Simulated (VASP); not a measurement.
Write the native input for VASP 6.6.1 that does the following.

| Item | Value |
| --- | --- |
| Task | single point |
| Functional | HSE06 |
| Potentials or basis | VASP PAW PBE potentials, release 64 (Te, Mg) |
| Cutoff | 520 eV |
| k mesh | 4 × 4 × 4 |
| Occupations | gaussian, width 0.01 eV |
| Spin | no spin polarisation |
| Dipole correction | no |
| Grid for exact exchange (PRECFOCK) | Normal |
| Further INCAR settings | ALGO = Normal; EDIFF = 1e-06; NBANDS = 11 |
| Screening parameter | 0.2079 1/Å |

The system is MgTe.

```
Te Mg
1.0
     0.00000    3.23200    3.23200
     3.23200    0.00000    3.23200
     3.23200    3.23200    0.00000
Te Mg
1 1
Direct
  0.25000 0.25000 0.25000
  0.00000 0.00000 0.00000
```

These files were run (other wordings do the same):

POSCAR

```
MgTe
1.0
    0.0000000000      3.2319988239      3.2319988239
    3.2319988239      0.0000000000      3.2319988239
    3.2319988239      3.2319988239      0.0000000000
Te Mg
1 1
Direct
    0.2500000000      0.2500000000      0.2500000000
    0.0000000000      0.0000000000      0.0000000000
```

INCAR.step1

```
PREC = Accurate ; ENCUT = 520
EDIFF = 1E-5 ; ISMEAR = 0
SIGMA = 0.01 ; LREAL = False
LASPH = True ; NELM = 120
ALGO = Normal ; ISIF = 2
LWAVE = True ; LCHARG = False
NBANDS = 11 ; GGA = PE
GGA_COMPAT = False
```

INCAR.step2

```
PREC = Accurate ; ENCUT = 520
EDIFF = 1E-6 ; ISMEAR = 0
SIGMA = 0.01 ; LREAL = False
LASPH = True ; NELM = 120
ALGO = Normal ; ISIF = 2
LWAVE = False ; LCHARG = False
GGA = PE ; LHFCALC = True
HFSCREEN = 0.2079 ; PRECFOCK = Normal
NBANDS = 11 ; ISTART = 1
GGA_COMPAT = False
```

KPOINTS

```
regular mesh
0
Gamma
  4 4 4
```

Potentials or basis: VASP PAW PBE potentials, release 64 (Te, Mg).

Command:

```bash
$ cat potpaw_PBE.64/Te/POTCAR potpaw_PBE.64/Mg/POTCAR > POTCAR
$ cp INCAR.step1 INCAR
$ mpirun -np 1 vasp_std > vasp.out
$ cp INCAR.step2 INCAR
$ mpirun -np 1 vasp_std > vasp.out
```

Results of the run:

| Item | Value |
| --- | --- |
| Pressure | -0.1 GPa |
| Band gap on the k mesh | 3.17 eV, direct |

Caveat: the k points lie up to 0.42 Å⁻¹ apart; the PAW data sets were made with another functional, which shifts forces and pressure a little; spin-orbit coupling is left out, which moves the levels of the heavy elements.

Run time: 85 s on 1 thread of Intel(R) Xeon(R) 6975P-C (Granite Rapids) (shared host), peak memory 0.31 GiB.
